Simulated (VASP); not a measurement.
TiSi3O8:

```
Si O Ti
1.0
     2.88588    0.00000    0.00000
     0.00000    6.26205    0.00000
     0.00000    0.00000    6.86973
Si O Ti
3 8 1
Direct
  0.00000 0.74832 0.96130
  0.50000 0.00000 0.51444
  0.00000 0.25168 0.96130
  0.50000 0.78722 0.64991
  0.50000 0.71878 0.07202
  0.00000 0.00000 0.39527
  0.00000 0.00000 0.90538
  0.50000 0.21278 0.64991
  0.50000 0.28122 0.07202
  0.00000 0.50000 0.41549
  0.00000 0.50000 0.83185
  0.50000 0.50000 0.57113
```

Base run:

| Item | Value |
| --- | --- |
| Program | VASP 6.6.1 |
| Functional | PBE |
| Potentials or basis | VASP PAW PBE potentials, release 64 (Si, O, Ti_sv) |
| Cutoff | 520 eV |
| k mesh | 8 × 4 × 4 |
| Occupations | fermi-dirac, width 0.02 eV |
| Spin | no spin polarisation |

Its results: band gap on the k mesh 3.30 eV; pressure 6.7 GPa; largest force 0.465 eV/Å.

**Question.** The run is repeated on the same cell with these changes: functional from PBE to r2SCAN; occupations from fermi-dirac, width 0.02 eV to gaussian, width 0.01 eV. What comes out?

**Answer.** Band gap on the k mesh 3.77 eV; pressure 0.6 GPa; largest force 0.182 eV/Å.

Caveats: the cell stands under pressure (at least some runs); the PAW data sets were made with another functional, which shifts forces and pressure a little (at least some runs).

A k mesh can miss the band edges.

Wall times with 12 atoms in the input: PBE single point, 2.1 min; r2SCAN single point, 7 min. They ran on one MPI rank of Intel Xeon 6975P-C (Granite Rapids). Launch command: `mpirun -np 1 vasp_std > vasp.out`. The times give a sense of scale, and aren't a controlled comparison. The hosts were shared with other jobs, which can slow a run.
